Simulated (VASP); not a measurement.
# TaO4 (Cmmm) in VASP: single point with PBE

Aim: the single point of TaO4 with PBE.

All numbers are computed with VASP 6.6.1; they aren't measurements. Logs are shortened: lines on timing, memory, paths and dates and some standing lists are left out, and cuts for length are marked.

**1. The cell of the first run**

The structure is orthorhombic, space group Cmmm (No. 65). Conventional cell: a = 4.118 Å, b = 5.355 Å, c = 5.629 Å, α = 90.00°, β = 90.00°, γ = 90.00°. Within 2.8 Å of Ta (site symmetry mmm) lie 8 O at 2.08 Å. Within 2.7 Å of O (site symmetry 2) lie 5 O at 2.06 to 2.68 Å and 2 Ta at 2.08 Å.

The cell was generated, and may not be a known phase.

**2. Single point, PBE**

File INCAR:

```
  PREC = Accurate
  ENCUT = 600
  EDIFF = 1E-6
  ISMEAR = 0
  SIGMA = 0.2
  LREAL = F
  LASPH = T
  NELM = 120
  ALGO = Normal
  ISIF = 2
  LWAVE = F
  LCHARG = F
  GGA = PE
  NBANDS = 26
  GGA_COMPAT = F
```

File KPOINTS:

```
regular mesh
0
Gamma
  5 5 4
```

File POSCAR:

```
TaO4
1.0
    2.0589986197     -2.6776259203      0.0000000000
    2.0589986197      2.6776259203      0.0000000000
    0.0000000000      0.0000000000      5.6285143162
Ta O
1 4
Direct
    0.0000000000      0.0000000000      0.0000000000
    0.0000000000      0.5000000000      0.2169793463
    0.5000000000      0.0000000000      0.7830206537
    0.0000000000      0.5000000000      0.7830206537
    0.5000000000      0.0000000000      0.2169793463
```

Potentials or basis: VASP PAW PBE potentials, release 64 (Ta_pv, O).

The run is started by

```sh
cat potpaw_PBE.64/Ta_pv/POTCAR potpaw_PBE.64/O/POTCAR > POTCAR
mpirun -np 1 vasp_std > vasp.out
```

OUTCAR:

```text
PREC = Accurate
   ENCUT = 600
   EDIFF = 1E-6
   ISMEAR = 0
   LREAL = F
   LASPH = T
   NELM = 120
   ISIF = 2
   GGA = PE

 ion  position               nearest neighbor table
   1  0.000  0.000  0.000-   2 2.08   3 2.08   4 2.08   5 2.08   2 2.08   4 2.08   3 2.08   5 2.08

   2  0.000  0.500  0.217-   1 2.08   1 2.08
   3  0.500  0.000  0.783-   1 2.08   1 2.08
   4  0.000  0.500  0.783-   1 2.08   1 2.08
   5  0.500  0.000  0.217-   1 2.08   1 2.08

  LATTYP: Found a base centered orthorhombic cell.
 ALAT       =     4.1179972394
 B/A-ratio  =     1.3004505660
 C/A-ratio  =     1.3668086667

  Lattice vectors:

 A1 = (   2.0589986197,  -2.6776259203,   0.0000000000)
 A2 = (   2.0589986197,   2.6776259203,   0.0000000000)
 A3 = (   0.0000000000,   0.0000000000,   5.6285143162)

Analysis of symmetry for initial positions (statically):
=====================================================================
 Subroutine PRICEL returns:
 Original cell was already a primitive cell.

 Routine SETGRP: Setting up the symmetry group for a
 base centered orthorhombic supercell.

 Subroutine GETGRP returns: Found  8 space group operations
 (whereof  8 operations were pure point group operations)
 out of a pool of  8 trial point group operations.

The static configuration has the point symmetry D_2h.

Analysis of symmetry for dynamics (positions and initial velocities):
=====================================================================
 Subroutine PRICEL returns:
 Original cell was already a primitive cell.

 Routine SETGRP: Setting up the symmetry group for a
 base centered orthorhombic supercell.

 Subroutine GETGRP returns: Found  8 space group operations
 (whereof  8 operations were pure point group operations)
 out of a pool of  8 trial point group operations.

The dynamic configuration has the point symmetry D_2h.

 Subroutine INISYM returns: Found  8 space group operations
 (whereof  8 operations are pure point group operations),
 and found     1 'primitive' translations

----------------------------------------------------------------------------------------

                                     Primitive cell

  volume of cell :      62.0626

  direct lattice vectors                    reciprocal lattice vectors
     2.058998620 -2.677625920  0.000000000     0.242836491 -0.186732581  0.000000000
     2.058998620  2.677625920  0.000000000     0.242836491  0.186732581  0.000000000
     0.000000000  0.000000000  5.628514316     0.000000000  0.000000000  0.177666777

  length of vectors
     3.377744201  3.377744201  5.628514316     0.306330897  0.306330897  0.177666777

  position of ions in fractional coordinates (direct lattice)
     0.000000000  0.000000000  0.000000000
     0.000000000  0.500000000  0.216979346
     0.500000000  0.000000000  0.783020654
     0.000000000  0.500000000  0.783020654
     0.500000000  0.000000000  0.216979346

  ion indices of the primitive-cell ions
   primitive index   ion index
                 1           1
                 2           2
                 3           3
                 4           4
                 5           5

----------------------------------------------------------------------------------------

 KPOINTS: regular mesh

Automatic generation of k-mesh.
 Grid dimensions read from file:
 generate k-points for:    5    5    4

 Generating k-lattice:

  Cartesian coordinates                     Fractional coordinates (reciprocal lattice)
     0.048567298 -0.037346516  0.000000000     0.200000000 -0.000000000  0.000000000
     0.048567298  0.037346516  0.000000000    -0.000000000  0.200000000  0.000000000
     0.000000000  0.000000000  0.044416694     0.000000000  0.000000000  0.250000000

  Length of vectors
     0.061266179  0.061266179  0.044416694

  Shift w.r.t. Gamma in fractional coordinates (k-lattice)
     0.000000000  0.000000000  0.000000000

 Subroutine IBZKPT returns following result:
 ===========================================

 Found     27 irreducible k-points:

 Following reciprocal coordinates:
            Coordinates               Weight
  0.000000  0.000000  0.000000      1.000000
  0.200000  0.000000  0.000000      4.000000
  0.400000  0.000000  0.000000      4.000000
  0.200000  0.200000  0.000000      2.000000
  0.400000  0.200000  0.000000      4.000000
 -0.400000  0.200000  0.000000      4.000000
[... 16 lines left out ...]
  0.400000  0.200000  0.500000      4.000000
 -0.400000  0.200000  0.500000      4.000000
 [... further k-points ...]
   k-points           NKPTS =     27   k-points in BZ     NKDIM =     27   number of bands    NBANDS=     26
   number of dos      NEDOS =    301   number of ions     NIONS =      5
   total plane-waves  NPLWV =  37632
   dimension x,y,z NGX =    28 NGY =   28 NGZ =   48
   dimension x,y,z NGXF=    56 NGYF=   56 NGZF=   96
   ions per type =               1   4
   NGX,Y,Z   is equivalent  to a cutoff of  13.78, 13.78, 14.18 a.u.
   NGXF,Y,Z  is equivalent  to a cutoff of  27.56, 27.56, 28.35 a.u.
 SYSTEM =  unknown system
   PREC   = accura    normal or accurate (medium, high low for compatibility)
   ISTART =      0    job   : 0-new  1-cont  2-samecut
   ICHARG =      2    charge: 1-file 2-atom 10-const
   ISPIN  =      1    spin polarized calculation?
   LNONCOLLINEAR =      F non collinear calculations
   LSORBIT =      F    spin-orbit coupling
   LASPH  =      T    aspherical Exc in radial PAW
   ENCUT  =  600.0 eV  44.10 Ry    6.64 a.u.   6.75  6.75 11.24*2*pi/ulx,y,z
   NELM   =    120;   NELMIN=  2; NELMDL= -5     # of ELM steps
   EDIFF  = 0.1E-05   stopping-criterion for ELM
   LREAL  =      F    real-space projection
   EDIFFG = 0.1E-04   stopping-criterion for IOM
   NSW    =      0    number of steps for IOM
   IBRION =     -1    ionic relax: 0-MD 1-quasi-New 2-CG
   NFREE  =      0    steps in history (QN), initial steepest desc. (CG)
   ISIF   =      2    stress and relaxation
   ISYM   =      2    0-nonsym 1-usesym 2-fastsym
   POTIM  = 0.5000    time-step for ionic-motion
   TEBEG  =    0.0;   TEEND  =   0.0 temperature during run
   PSTRESS=    0.0 pullay stress
   NELECT =      35.0000    total number of electrons
   NUPDOWN=      -1.0000    fix difference up-down
   EMIN   =  10.00;   EMAX   =-10.00  energy-range for DOS
   EFERMI =   0.00;   METHOD = LEGACY
   ISMEAR =     0;   SIGMA  =   0.20  broadening in eV -4-tet -1-fermi 0-gaus
   EFERMI_NEDOS =   21; number of points for ismear=-14 and -15
   IALGO  =     38    algorithm
   IMIX   =      4    mixing-type and parameters
     AMIX     =   0.40;   BMIX     =  1.00
     AMIX_MAG =   1.60;   BMIX_MAG =  1.00
  volume/ion in A,a.u.               =      12.41        83.76
  Fermi-wavevector in a.u.,A,eV,Ry     =   1.352553  2.555954 24.890490  1.829399
  Thomas-Fermi vector in A             =   2.479882
   LORBIT       =      0    0 simple, 1 ext, 2 COOP (PROOUT), +10 PAW based schemes
   GGA     = PE    functional components
   LHFCALC =     F    Hartree Fock is set to
   AEXX    =    0.0000 exact exchange contribution
   IVDW    =     0    specifies the selected vdW correction
   LEPSILON=     F    determine dielectric tensor
   LRPA    =     F    only Hartree local field effects (RPA)
 non-spin polarized calculation
 Gauss-broadening in eV      SIGMA  =   0.20
  energy-cutoff  :      600.00
  volume of cell :       62.06
 maximum number of plane-waves:      2087
   NGX = 13   NGY = 13   NGZ = 23

 number of electron      35.0000015 magnetization

 Free energy of the ion-electron system (eV)
  ---------------------------------------------------
  ext. energy  EPLUGINS =         0.00000000
  ---------------------------------------------------
  free energy    TOTEN  =       -37.60702533 eV

  energy without entropy =      -37.55259653  energy(sigma->0) =      -37.57981093

 E-fermi :   0.5503     XC(G=0): -10.0961

 val. band max:        0.5352094762   @ k =   0.2000   0.0000   0.2500
 cond. band min:       0.5878279451   @ k =   0.4000   0.2000   0.5000
 fundamental gap:      0.0526184689
 Fermi energy:         0.5502580730

 k-point     1 :       0.0000    0.0000    0.0000
  band No.  band energies     occupation
      1     -34.2574      2.00000
      2     -34.1652      2.00000
      3     -34.1039      2.00000
      4     -18.8535      2.00000
      5     -17.1700      2.00000
      6     -15.7581      2.00000
[... 18 lines left out ...]
     25       9.3536      0.00000
     26      13.3949      0.00000

 k-point     2 :       0.2000    0.0000    0.0000
  band No.  band energies     occupation
      1     -34.2374      2.00000
      2     -34.2365      2.00000
      3     -34.1292      2.00000
      4     -18.4742      2.00000
      5     -17.0885      2.00000
      6     -15.9080      2.00000
[... 18 lines left out ...]
     25       9.5546      0.00000
     26      12.9704      0.00000

 k-point     3 :       0.4000    0.0000    0.0000
  band No.  band energies     occupation
      1     -34.3871      2.00000
      2     -34.2048      2.00000
      3     -34.1300      2.00000
      4     -17.6801      2.00000
      5     -16.8552      2.00000
      6     -16.3417      2.00000
[... 18 lines left out ...]
     25      10.5780      0.00000
     26      12.4851      0.00000

 k-point     4 :       0.2000    0.2000    0.0000
  band No.  band energies     occupation
      1     -34.2433      2.00000
      2     -34.2214      2.00000
      3     -34.2168      2.00000
      4     -17.8551      2.00000
      5     -16.6733      2.00000
      6     -16.3732      2.00000
[... 18 lines left out ...]
     25       9.6624      0.00000
     26      12.3366      0.00000

 k-point     5 :       0.4000    0.2000    0.0000
  band No.  band energies     occupation
      1     -34.3838      2.00000
      2     -34.2248      2.00000
      3     -34.1857      2.00000
      4     -17.1265      2.00000
      5     -16.8519      2.00000
      6     -16.5401      2.00000
[... 18 lines left out ...]
     25      10.7485      0.00000
     26      13.1691      0.00000

 k-point     6 :      -0.4000    0.2000    0.0000
  band No.  band energies     occupation
      1     -34.3815      2.00000
      2     -34.2202      2.00000
      3     -34.1872      2.00000
      4     -17.7034      2.00000
      5     -17.3130      2.00000
      6     -15.7388      2.00000
[... 427 lines left out ...]
 k-point    21 :       0.4000    0.0000    0.5000
  band No.  band energies     occupation
      1     -34.3870      2.00000
      2     -34.2050      2.00000
      3     -34.1300      2.00000
      4     -17.6407      2.00000
      5     -16.9046      2.00000
      6     -16.3031      2.00000
[... 18 lines left out ...]
     25      10.7735      0.00000
     26      12.5234      0.00000

 k-point    22 :       0.2000    0.2000    0.5000
  band No.  band energies     occupation
      1     -34.2432      2.00000
      2     -34.2214      2.00000
      3     -34.2170      2.00000
      4     -17.8104      2.00000
      5     -16.7332      2.00000
      6     -16.3428      2.00000
[... 18 lines left out ...]
     25      10.2888      0.00000
     26      12.2080      0.00000

 k-point    23 :       0.4000    0.2000    0.5000
  band No.  band energies     occupation
      1     -34.3837      2.00000
      2     -34.2248      2.00000
      3     -34.1858      2.00000
      4     -17.0894      2.00000
      5     -16.8941      2.00000
      6     -16.4975      2.00000
[... 18 lines left out ...]
     25      10.9355      0.00000
     26      13.3211      0.00000

 k-point    24 :      -0.4000    0.2000    0.5000
  band No.  band energies     occupation
      1     -34.3814      2.00000
      2     -34.2202      2.00000
      3     -34.1873      2.00000
      4     -17.6595      2.00000
      5     -17.3630      2.00000
      6     -15.7054      2.00000
[... 18 lines left out ...]
     25      12.3807      0.00000
     26      12.6212      0.00000

 [... further k-points ...]

------------------------ aborting loop because EDIFF is reached ----------------------------------------

  FORCE on cell =-STRESS in cart. coord.  units (eV):
  Direction    XX          YY          ZZ          XY          YZ          ZX
  --------------------------------------------------------------------------------------
  -------------------------------------------------------------------------------------
  Total        0.1277369      0.1965501      0.3521720      0.0000000      0.0000000      0.0000000
  in kB        3.2975932      5.0740439      9.0915039      0.0000000      0.0000000      0.0000000
  external PRESSURE =       5.8210470 kB  Pullay stress =       0.0000000 kB

 VOLUME and BASIS-vectors are now :
 -----------------------------------------------------------------------------
  energy-cutoff  :      600.00
  volume of cell :       62.06
      direct lattice vectors                 reciprocal lattice vectors
     2.058998620 -2.677625920  0.000000000     0.242836491 -0.186732581  0.000000000
     2.058998620  2.677625920  0.000000000     0.242836491  0.186732581  0.000000000
     0.000000000  0.000000000  5.628514316     0.000000000  0.000000000  0.177666777

 POSITION                                       TOTAL-FORCE (eV/Angst)
 -----------------------------------------------------------------------------------
      0.00000      0.00000      0.00000        -0.000000     -0.000000      0.000000
      1.02950      1.33881      1.22127         0.000000      0.000000      0.032214
      1.02950     -1.33881      4.40724        -0.000000     -0.000000     -0.032214
      1.02950      1.33881      4.40724         0.000000     -0.000000     -0.032214
      1.02950     -1.33881      1.22127        -0.000000      0.000000      0.032214
 -----------------------------------------------------------------------------------
    total drift:                                0.000000      0.000000      0.000000

  FREE ENERGIE OF THE ION-ELECTRON SYSTEM (eV)
  ---------------------------------------------------
  free  energy   TOTEN  =       -37.6070253286 eV

  energy  without entropy=      -37.5525965297  energy(sigma->0) =      -37.57981093
```

Wall time 36 s (1 thread of Intel Xeon 8481C, shared host); peak memory 0.21 GiB.

Results:

- Free energy: -37.6070 eV
- Pressure: 0.6 GPa
- Largest force: 0.032 eV/Å
- Band gap on the k mesh: zero (an odd number of electrons rules out a gap without spin polarisation)

Forces in eV/Å, atoms in the order of the input:
```
Ta   0.000  0.000  0.000
O    0.000  0.000  0.032
O    0.000  0.000 -0.032
O    0.000  0.000 -0.032
O    0.000  0.000  0.032
```

Levels at points of the mesh, in eV from the Fermi level:
```csv
k point,band 15,band 16,band 17,band 18,band 19,band 20
"(0.00, 0.00, 0.00)",-1.45,-1.27,0.43,1.92,2.14,2.21
"(0.00, 0.00, 0.50)",-1.94,-1.42,0.14,1.96,2.15,2.20
```

Caveat: the k points lie up to 0.38 Å⁻¹ apart, too coarse for converged energies and pressures of a metal; spin-orbit coupling is left out, which moves the levels of the heavy elements; an odd number of electrons without spin polarisation forces a metal; a magnetic or distorted state may lie lower.

The gap in the log of VASP goes by the Fermi energy; the results here count the filled bands.